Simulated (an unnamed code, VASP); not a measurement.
As: VASP beside the unnamed code

```
As
1.0
    -1.60081    1.60081    1.60081
     1.60081   -1.60081    1.60081
     1.60081    1.60081   -1.60081
As
1
Direct
  0.00000 0.00000 0.00000
```

Alike in both runs: task single point; functional LDA; k mesh 15 × 15 × 15; occupations fermi-dirac, width 0.1 eV; no spin polarisation.

|  | VASP | unnamed code |
| --- | --- | --- |
| version | VASP 6.6.1 | unnamed code |
| potentials or method | VASP PAW LDA potentials, release 64 (As), cutoff 520 eV | plane waves (420 eV) with PAW, scalar-relativistic |
| valence electrons in the cell | 5 | 15 |

|  | VASP | unnamed code | unnamed code less VASP |
| --- | --- | --- | --- |
| pressure (GPa) | 10.3 | 9.8 | -0.52 |

LDA's correlation is that of Perdew and Zunger in VASP and of Perdew and Wang (1992) in the unnamed code. VASP's potentials hold 5 valence electrons a cell and the unnamed code's 15, so a difference there can come from the potentials and not from the codes.

Run times:

- unnamed code: 0.81 s of wall time on 2 threads of an Arm Neoverse V1.

Each time is that of a single run on a shared host, so it is rough. A time includes anything else that the run computed. The unnamed code was a development build. These times show the scale of the cost.
